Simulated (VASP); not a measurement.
# MnO2 (P4_2/mnm) in VASP: single point with PBE

Aim: the single point of MnO2 with PBE.

Program: VASP 6.6.1. These are calculated values, not measurements. Logs are shortened: lines on timing, memory, paths and dates and some standing lists are left out, and cuts for length are marked.

### Step 1. The cell of the first run

It takes space group P4_2/mnm (No. 136, tetragonal). The conventional cell has a = 4.398 Å, b = 4.398 Å, c = 2.873 Å, α = 90.00°, β = 90.00°, γ = 90.00°. Within 2.5 Å of Mn (site symmetry mmm) lie 6 O at 1.88 to 1.90 Å. Within 2.5 Å of O (site symmetry m2m) lie 3 Mn at 1.88 to 1.90 Å and 1 O at 2.42 Å.

### Step 2. Single point, PBE

The input, INCAR:

```
SYSTEM = MnO2
PREC = Accurate
ENCUT = 1340
EDIFF = 1E-6
ISMEAR = -1
SIGMA = 0.02
LREAL = .False.
LASPH = .True.
NELM = 120
ALGO = Normal
ISIF = 2
LWAVE = .False.
LCHARG = .False.
GGA = PE
NBANDS = 36
GGA_COMPAT = .False.
```

The input, KPOINTS:

```
Automatic mesh
0
Gamma
  5 5 7
  0 0 0
```

The input, POSCAR:

```
MnO2
1.0
    4.3983000000      0.0000000000      0.0000000000
    0.0000000000      4.3983000000      0.0000000000
    0.0000000000      0.0000000000      2.8730000000
Mn O
2 4
Direct
    0.0000000000      0.0000000000      0.0000000000
    0.5000000000      0.5000000000      0.5000000000
    0.3051500000      0.3051500000      0.0000000000
    0.1948500000      0.8051500000      0.5000000000
    0.6948500000      0.6948500000      0.0000000000
    0.8051500000      0.1948500000      0.5000000000
```

Potentials or basis: VASP PAW PBE potentials, release 64 (Mn_sv, O_h).

The run is started by

```bash
$ cat potpaw_PBE.64/Mn_sv/POTCAR potpaw_PBE.64/O_h/POTCAR > POTCAR
$ mpirun -np 1 vasp_std > vasp.out
```

OUTCAR:

```text
SYSTEM = MnO2
   PREC = Accurate
   ENCUT = 1340
   EDIFF = 1E-6
   ISMEAR = -1
   LREAL = .False.
   LASPH = .True.
   NELM = 120
   ISIF = 2
   GGA = PE

 ion  position               nearest neighbor table
   1  0.000  0.000  0.000-   4 1.88   6 1.88   4 1.88   6 1.88   5 1.90   3 1.90
   2  0.500  0.500  0.500-   3 1.88   5 1.88   3 1.88   5 1.88   4 1.90   6 1.90
   3  0.305  0.305  0.000-   2 1.88   2 1.88   1 1.90
   4  0.195  0.805  0.500-   1 1.88   1 1.88   2 1.90
   5  0.695  0.695  0.000-   2 1.88   2 1.88   1 1.90
   6  0.805  0.195  0.500-   1 1.88   1 1.88   2 1.90

  LATTYP: Found a simple tetragonal cell.
 ALAT       =     4.3983000000
 C/A-ratio  =     0.6532069209

  Lattice vectors:

 A1 = (   4.3983000000,   0.0000000000,   0.0000000000)
 A2 = (   0.0000000000,   4.3983000000,   0.0000000000)
 A3 = (   0.0000000000,   0.0000000000,   2.8730000000)

Analysis of symmetry for initial positions (statically):
=====================================================================
 Subroutine PRICEL returns:
 Original cell was already a primitive cell.

 Routine SETGRP: Setting up the symmetry group for a
 simple tetragonal supercell.

 Subroutine GETGRP returns: Found 16 space group operations
 (whereof  8 operations were pure point group operations)
 out of a pool of 16 trial point group operations.

The static configuration has the point symmetry D_2h.
 The point group associated with its full space group is D_4h.

Analysis of symmetry for dynamics (positions and initial velocities):
=====================================================================
 Subroutine PRICEL returns:
 Original cell was already a primitive cell.

 Routine SETGRP: Setting up the symmetry group for a
 simple tetragonal supercell.

 Subroutine GETGRP returns: Found 16 space group operations
 (whereof  8 operations were pure point group operations)
 out of a pool of 16 trial point group operations.

The dynamic configuration has the point symmetry D_2h.
 The point group associated with its full space group is D_4h.

 Subroutine INISYM returns: Found 16 space group operations
 (whereof  8 operations are pure point group operations),
 and found     1 'primitive' translations

----------------------------------------------------------------------------------------

                                     Primitive cell

  volume of cell :      55.5783

  direct lattice vectors                    reciprocal lattice vectors
     4.398300000  0.000000000  0.000000000     0.227360571  0.000000000  0.000000000
     0.000000000  4.398300000  0.000000000     0.000000000  0.227360571  0.000000000
     0.000000000  0.000000000  2.873000000     0.000000000  0.000000000  0.348068221

  length of vectors
     4.398300000  4.398300000  2.873000000     0.227360571  0.227360571  0.348068221

  position of ions in fractional coordinates (direct lattice)
     0.000000000  0.000000000  0.000000000
     0.500000000  0.500000000  0.500000000
     0.305150000  0.305150000  0.000000000
     0.194850000  0.805150000  0.500000000
     0.694850000  0.694850000  0.000000000
     0.805150000  0.194850000  0.500000000

  ion indices of the primitive-cell ions
   primitive index   ion index
                 1           1
                 2           2
                 3           3
                 4           4
                 5           5
                 6           6

----------------------------------------------------------------------------------------

 KPOINTS: Automatic mesh

Automatic generation of k-mesh.
 Grid dimensions read from file:
 generate k-points for:    5    5    7

 Generating k-lattice:

  Cartesian coordinates                     Fractional coordinates (reciprocal lattice)
     0.045472114  0.000000000  0.000000000     0.200000000  0.000000000  0.000000000
     0.000000000  0.045472114  0.000000000     0.000000000  0.200000000  0.000000000
     0.000000000  0.000000000  0.049724032     0.000000000  0.000000000  0.142857143

  Length of vectors
     0.045472114  0.045472114  0.049724032

  Shift w.r.t. Gamma in fractional coordinates (k-lattice)
     0.000000000  0.000000000  0.000000000

 Subroutine IBZKPT returns following result:
 ===========================================

 Found     24 irreducible k-points:

 Following reciprocal coordinates:
            Coordinates               Weight
  0.000000  0.000000  0.000000      1.000000
  0.200000  0.000000  0.000000      4.000000
  0.400000  0.000000  0.000000      4.000000
  0.200000  0.200000  0.000000      4.000000
  0.400000  0.200000  0.000000      8.000000
  0.400000  0.400000  0.000000      4.000000
[... 16 lines left out ...]
  0.400000  0.200000  0.428571     16.000000
  0.400000  0.400000  0.428571      8.000000
   k-points           NKPTS =     24   k-points in BZ     NKDIM =     24   number of bands    NBANDS=     36
   number of dos      NEDOS =    301   number of ions     NIONS =      6
   total plane-waves  NPLWV = 104976
   dimension x,y,z NGX =    54 NGY =   54 NGZ =   36
   dimension x,y,z NGXF=   108 NGYF=  108 NGZF=   72
   ions per type =               2   4
   NGX,Y,Z   is equivalent  to a cutoff of  20.41, 20.41, 20.83 a.u.
   NGXF,Y,Z  is equivalent  to a cutoff of  40.82, 40.82, 41.66 a.u.
 SYSTEM =  MnO2
   PREC   = accura    normal or accurate (medium, high low for compatibility)
   ISTART =      0    job   : 0-new  1-cont  2-samecut
   ICHARG =      2    charge: 1-file 2-atom 10-const
   ISPIN  =      1    spin polarized calculation?
   LNONCOLLINEAR =      F non collinear calculations
   LSORBIT =      F    spin-orbit coupling
   LASPH  =      T    aspherical Exc in radial PAW
   ENCUT  = 1340.0 eV  98.49 Ry    9.92 a.u.  13.13 13.13  8.58*2*pi/ulx,y,z
   NELM   =    120;   NELMIN=  2; NELMDL= -5     # of ELM steps
   EDIFF  = 0.1E-05   stopping-criterion for ELM
   LREAL  =      F    real-space projection
   EDIFFG = 0.1E-04   stopping-criterion for IOM
   NSW    =      0    number of steps for IOM
   IBRION =     -1    ionic relax: 0-MD 1-quasi-New 2-CG
   NFREE  =      0    steps in history (QN), initial steepest desc. (CG)
   ISIF   =      2    stress and relaxation
   ISYM   =      2    0-nonsym 1-usesym 2-fastsym
   POTIM  = 0.5000    time-step for ionic-motion
   TEBEG  =    0.0;   TEEND  =   0.0 temperature during run
   PSTRESS=    0.0 pullay stress
   NELECT =      54.0000    total number of electrons
   NUPDOWN=      -1.0000    fix difference up-down
   EMIN   =  10.00;   EMAX   =-10.00  energy-range for DOS
   EFERMI =   0.00;   METHOD = LEGACY
   ISMEAR =    -1;   SIGMA  =   0.02  broadening in eV -4-tet -1-fermi 0-gaus
   EFERMI_NEDOS =   21; number of points for ismear=-14 and -15
   IALGO  =     38    algorithm
   IMIX   =      4    mixing-type and parameters
     AMIX     =   0.40;   BMIX     =  1.00
     AMIX_MAG =   1.60;   BMIX_MAG =  1.00
  volume/ion in A,a.u.               =       9.26        62.51
  Fermi-wavevector in a.u.,A,eV,Ry     =   1.621453  3.064101 35.771202  2.629109
  Thomas-Fermi vector in A             =   2.715226
   LORBIT       =      0    0 simple, 1 ext, 2 COOP (PROOUT), +10 PAW based schemes
   GGA     = PE    functional components
   LHFCALC =     F    Hartree Fock is set to
   AEXX    =    0.0000 exact exchange contribution
   IVDW    =     0    specifies the selected vdW correction
   LEPSILON=     F    determine dielectric tensor
   LRPA    =     F    only Hartree local field effects (RPA)
 non-spin polarized calculation
  energy-cutoff  :     1340.00
  volume of cell :       55.58
 maximum number of plane-waves:      6245
 NGX is ok and might be reduce to    54
   NGX = 27   NGY = 27   NGZ = 17

 number of electron      54.0000001 magnetization

 Free energy of the ion-electron system (eV)
  ---------------------------------------------------
  ext. energy  EPLUGINS =         0.00000000
  ---------------------------------------------------
  free energy    TOTEN  =       -46.84934171 eV

  energy without entropy =      -46.83503599  energy(sigma->0) =      -46.84218885

 E-fermi :   7.2920     XC(G=0): -12.0973

 val. band max:        7.2903339523   @ k =   0.4000   0.0000   0.0000
 cond. band min:       7.2951537321   @ k =   0.4000   0.2000   0.2857
 fundamental gap:      0.0048197798
 Fermi energy:         7.2919776670

 k-point     1 :       0.0000    0.0000    0.0000
  band No.  band energies     occupation
      1     -72.7357      2.00000
      2     -72.7325      2.00000
      3     -41.5695      2.00000
      4     -41.5695      2.00000
      5     -41.4275      2.00000
      6     -41.4275      2.00000
[... 28 lines left out ...]
     35      15.0593      0.00000
     36      18.5159      0.00000

 k-point     2 :       0.2000    0.0000    0.0000
  band No.  band energies     occupation
      1     -72.7354      2.00000
      2     -72.7328      2.00000
      3     -41.5690      2.00000
      4     -41.5690      2.00000
      5     -41.4282      2.00000
      6     -41.4281      2.00000
[... 28 lines left out ...]
     35      15.5820      0.00000
     36      18.4782      0.00000

 k-point     3 :       0.4000    0.0000    0.0000
  band No.  band energies     occupation
      1     -72.7346      2.00000
      2     -72.7336      2.00000
      3     -41.5682      2.00000
      4     -41.5682      2.00000
      5     -41.4292      2.00000
      6     -41.4292      2.00000
[... 28 lines left out ...]
     35      16.7708      0.00000
     36      17.9351      0.00000
[... 742 lines left out ...]
 k-point    23 :       0.4000    0.2000    0.4286
  band No.  band energies     occupation
      1     -72.7254      2.00000
      2     -72.7252      2.00000
      3     -41.5607      2.00000
      4     -41.5602      2.00000
      5     -41.4499      2.00000
      6     -41.4487      2.00000
[... 28 lines left out ...]
     35      19.0946      0.00000
     36      19.7663      0.00000

 k-point    24 :       0.4000    0.4000    0.4286
  band No.  band energies     occupation
      1     -72.7253      2.00000
      2     -72.7253      2.00000
      3     -41.5603      2.00000
      4     -41.5599      2.00000
      5     -41.4497      2.00000
      6     -41.4490      2.00000
[... 28 lines left out ...]
     35      18.9418      0.00000
     36      19.2719      0.00000

------------------------ aborting loop because EDIFF is reached ----------------------------------------

  FORCE on cell =-STRESS in cart. coord.  units (eV):
  Direction    XX          YY          ZZ          XY          YZ          ZX
  --------------------------------------------------------------------------------------
  -------------------------------------------------------------------------------------
  Total       -1.6620229     -1.6620229     -4.1350978      0.0000000      0.0000000      0.0000000
  in kB      -47.9117758    -47.9117758   -119.2040597      0.0000000      0.0000000      0.0000000
  external PRESSURE =     -71.6758704 kB  Pullay stress =       0.0000000 kB

 VOLUME and BASIS-vectors are now :
 -----------------------------------------------------------------------------
  energy-cutoff  :     1340.00
  volume of cell :       55.58
      direct lattice vectors                 reciprocal lattice vectors
     4.398300000  0.000000000  0.000000000     0.227360571  0.000000000  0.000000000
     0.000000000  4.398300000  0.000000000     0.000000000  0.227360571  0.000000000
     0.000000000  0.000000000  2.873000000     0.000000000  0.000000000  0.348068221

 POSITION                                       TOTAL-FORCE (eV/Angst)
 -----------------------------------------------------------------------------------
      0.00000      0.00000      0.00000         0.000000     -0.000000      0.000000
      2.19915      2.19915      1.43650         0.000000     -0.000000      0.000000
      1.34214      1.34214      0.00000        -0.222331     -0.222331      0.000000
      0.85701      3.54129      1.43650         0.222331     -0.222331      0.000000
      3.05616      3.05616      0.00000         0.222331      0.222331      0.000000
      3.54129      0.85701      1.43650        -0.222331      0.222331      0.000000
 -----------------------------------------------------------------------------------
    total drift:                               -0.000000      0.000000      0.000000

  FREE ENERGIE OF THE ION-ELECTRON SYSTEM (eV)
  ---------------------------------------------------
  free  energy   TOTEN  =       -46.8493417142 eV

  energy  without entropy=      -46.8350359877  energy(sigma->0) =      -46.84218885
```

It took 2.3 min on 1 thread of Intel Xeon 6975P-C (Granite Rapids), shared host; peak memory 0.4 GiB.

What came out:

```yaml
Free_energy: -46.8493 eV
Pressure: -7.2 GPa
Largest_force: 0.314 eV/Å
Band_gap_on_the_k_mesh: zero (bands 27 and 28 overlap by 0.75 eV)
```

Forces in eV/Å, atoms in the order of the input:
```
Mn   0.000  0.000  0.000
Mn   0.000  0.000  0.000
O   -0.222 -0.222  0.000
O    0.222 -0.222  0.000
O    0.222  0.222  0.000
O   -0.222  0.222  0.000
```

Caveat: the stress differs along the axes, from -12 to -5 GPa; the run has no spin polarisation; semilocal functionals often make such compounds metallic where correlation or magnetic order opens a gap, which also shifts bond lengths. Spin polarisation is off, so any magnetic state and its effect on volume and gap are missing.
